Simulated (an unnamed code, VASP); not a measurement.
# One calculation of LiCl, two programs

POSCAR

```
LiCl
1.0
    3.2711235777      0.0000000000      0.0000000000
    0.0000000000      3.2711235777      0.0000000000
    0.0000000000      0.0000000000      3.2999094652
Li Cl
1 1
Direct
    0.0000000000      0.0000000000      0.0000000000
    0.5000000000      0.5000000000      0.5000000000
```

Contents of INCAR.step1:

```
SYSTEM = LiCl
  ALGO = Normal
  EDIFF = 1E-5
  ENCUT = 520
  GGA = PE
  ISIF = 2
  ISMEAR = 0
  LASPH = .True.
  LCHARG = .False.
  LREAL = .False.
  LWAVE = .True.
  NBANDS = 12
  NELM = 60
  PREC = Accurate
  SIGMA = 0.01
```

The input INCAR.step2:

```
SYSTEM = LiCl
  ALGO = Normal
  EDIFF = 1E-6
  ENCUT = 520
  GGA = PE
  HFSCREEN = 0.2079
  ISIF = 2
  ISMEAR = 0
  ISTART = 1
  LASPH = .True.
  LCHARG = .False.
  LHFCALC = .True.
  LREAL = .False.
  LWAVE = .False.
  NBANDS = 12
  NELM = 60
  PREC = Accurate
  PRECFOCK = Normal
  SIGMA = 0.01
```

KPOINTS

```
k-points
0
Gamma
  6 6 6
  0 0 0
```

Input for the unnamed code:

```yaml
crystal:
  lattice:
    - [3.2711235777, 0.0, 0.0]
    - [0.0, 3.2711235777, 0.0]
    - [0.0, 0.0, 3.2999094652]
  atoms:
    - { symbol: Li, position: [0.0, 0.0, 0.0] }
    - { symbol: Cl, position: [0.5, 0.5, 0.5] }
kpoints:
  mp_grid: { grid: [6, 6, 6] }
  band_path:
    path:
      - [0.0, 0.0, 0.0]
      - [0.0, 0.5, 0.0]
      - [0.5, 0.5, 0.0]
      - [0.5, 0.5, 0.5]
      - [0.0, 0.5, 0.5]
    npoints: 1
hamiltonian:
  xc: hse06
scf:
  occupations: { method: fixed }
  n_extra_bands: 4
output:
  forces: true
  stress: true
  eigenvalues: true
```

Change from the starting cell: uniaxial_z strain +0.9%.

Alike in both runs: task single point; functional HSE06; k mesh 6 × 6 × 6; no spin polarisation.

|  | VASP | unnamed code |
| --- | --- | --- |
| version | VASP 6.6.1 | unnamed code |
| potentials or method | VASP PAW PBE potentials, release 64 (Li_sv, Cl) | plane waves, PAW |
| plane-wave cutoff (eV) | 520 | 420 |
| occupations | gaussian, width 0.01 eV | fixed |
| valence electrons in the cell | 10 | 10 |

|  | VASP | unnamed code | unnamed code less VASP |
| --- | --- | --- | --- |
| gap on the k mesh at the Fermi level (eV) | 5.63 | 5.62 | -0.011 |

The unnamed code's warnings: stress exchange threshold loose, stress scf threshold loose.

Noted on VASP's run: the cutoff is under 1.25 times that of the potentials, so the pressure is a little rough.

Cost of the runs:

|  | unnamed code | VASP |
| --- | --- | --- |
| wall time | 41 s | not given |
| run on | 4 threads | 1 core |
| processor | not recorded | Intel Xeon Platinum 8488C (Sapphire Rapids) |
| launch command | `dft run input.yaml --threads 4 --pin off --max-ram 3686MiB --backend cpu --events-out ev --progress --plain --runs-dir out` | `mpirun -np 1 vasp_std > vasp.out` |

Each time is that of a single run on a host shared with other jobs, which can slow it. A run may also have computed things that aren't shown. The unnamed code was a development build.
